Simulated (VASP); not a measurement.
Here is a VASP 6.6.1 calculation.

File POSCAR:

```
LiSi64
1.0
   10.8655790000      0.0000000000      0.0000000000
    0.0000000000     10.8655790000      0.0000000000
    0.0000000000      0.0000000000     10.8655790000
Si Li
64 1
Direct
    0.9995900000      0.9998600000      0.9992800000
    0.9999100000      0.0001900000      0.5000000000
    0.9998500000      0.5000700000      0.0000700000
    0.0001000000      0.5002000000      0.4994900000
    0.4997900000      0.0001300000      0.0000700000
    0.4999200000      0.0003800000      0.4994900000
    0.4996100000      0.4999000000      0.9986200000
    0.5001300000      0.5004100000      0.5014200000
    0.1237900000      0.1240600000      0.1255900000
    0.1249600000      0.1252500000      0.6249100000
    0.1249700000      0.6257400000      0.1244800000
    0.1243200000      0.6247600000      0.6258400000
    0.6254500000      0.1252500000      0.1244800000
    0.6244800000      0.1246000000      0.6258400000
    0.6292100000      0.6294800000      0.1207700000
    0.6257800000      0.6260700000      0.6252900000
    0.2455800000      0.2458800000      0.9956200000
    0.2496000000      0.2499000000      0.4998800000
    0.2495800000      0.7502700000      0.9995000000
    0.2466500000      0.7535600000      0.5033000000
    0.7499600000      0.2498800000      0.9995000000
    0.7532800000      0.2469400000      0.5033000000
    0.7532400000      0.7535400000      0.9967200000
    0.7503000000      0.7506000000      0.5002300000
    0.3696800000      0.3699400000      0.1195400000
    0.3745100000      0.3747700000      0.6248400000
    0.3744900000      0.8752700000      0.1243600000
    0.3760500000      0.8761300000      0.6257700000
    0.8750100000      0.3747600000      0.1243600000
    0.8758800000      0.3763100000      0.6257700000
    0.8758700000      0.8761200000      0.1259400000
    0.8753100000      0.8755600000      0.6251900000
    0.2501600000      0.0000700000      0.2496700000
    0.2493900000      0.9998500000      0.7495100000
    0.2487000000      0.4999100000      0.2495300000
    0.2501700000      0.4999900000      0.7497300000
    0.7496200000      0.0003600000      0.2498600000
    0.7500600000      0.0001200000      0.7497900000
    0.7514700000      0.5003100000      0.2499800000
    0.7496200000      0.5002000000      0.7500300000
    0.3745000000      0.1252600000      0.3753100000
    0.3755800000      0.1241000000      0.8737700000
    0.3707600000      0.6296200000      0.3792300000
    0.3745000000      0.6256900000      0.8748800000
    0.8758500000      0.1246200000      0.3745000000
    0.8749300000      0.1251900000      0.8748500000
    0.8752900000      0.6260300000      0.3756800000
    0.8758400000      0.6248400000      0.8743200000
    0.9997800000      0.2504100000      0.2496900000
    0.9995800000      0.2496500000      0.7495300000
    0.0000800000      0.7498800000      0.2498800000
    0.9998400000      0.7503100000      0.7498100000
    0.4996300000      0.2489700000      0.2495600000
    0.4997100000      0.2504200000      0.7497400000
    0.5000400000      0.7517400000      0.2500000000
    0.4999300000      0.7498900000      0.7500500000
    0.1249700000      0.3748000000      0.3753000000
    0.1238200000      0.3758800000      0.8737500000
    0.1243500000      0.8761500000      0.3744900000
    0.1249200000      0.8752300000      0.8748400000
    0.6293500000      0.3710600000      0.3792300000
    0.6254200000      0.3748000000      0.8748600000
    0.6257600000      0.8755900000      0.3756600000
    0.6245500000      0.8761400000      0.8743000000
    0.4998400000      0.5001300000      0.2502300000
```

The input INCAR.step1:

```
PREC = Accurate
ENCUT = 650
EDIFF = 1E-5
ISMEAR = -1
SIGMA = 0.05
LREAL = Auto
LASPH = True
NELM = 120
ALGO = Normal
ISIF = 2
LWAVE = True
GGA = PE
NELECT = 258.0
NBANDS = 168
GGA_COMPAT = False
NCORE = 4
```

File INCAR.step2:

```
PREC = Accurate
ENCUT = 650
EDIFF = 1E-6
ISMEAR = -1
SIGMA = 0.05
LREAL = Auto
LASPH = True
NELM = 120
ALGO = Normal
ISIF = 2
LWAVE = False
LCHARG = True
GGA = PE
LHFCALC = True
HFSCREEN = 0.2079
PRECFOCK = Fast
LELF = True
LVHAR = True
ISTART = 1
NELECT = 258.0
NBANDS = 168
GGA_COMPAT = False
NCORE = 4
```

File KPOINTS:

```
Automatic mesh
0
Gamma
  1 1 1
```

Potentials or basis: VASP PAW PBE potentials, release 64 (Si, Li_sv).

The run is started by

```sh
$ cat potpaw_PBE.64/Si/POTCAR potpaw_PBE.64/Li_sv/POTCAR > POTCAR
$ cp INCAR.step1 INCAR
$ mpirun -np 4 vasp_gam > vasp.out
$ cp INCAR.step2 INCAR
$ mpirun -np 4 vasp_gam > vasp.out
```

(1) What does it give for the largest force?

Answers

(1) 0.233 eV/Å.

Caveat: the k points lie up to 0.58 Å⁻¹ apart; the cell carries a net charge on a neutralising background, which shifts energy and pressure; the PAW data sets were made with another functional, which shifts forces and pressure a little.

Timing: the HSE06 single point behind this (65 atoms in its input) needed 8.9 min (wall time) on 4 MPI ranks of Intel Xeon Platinum 8259CL (Skylake/Cascade Lake). The host was shared with other jobs, which can slow a run.
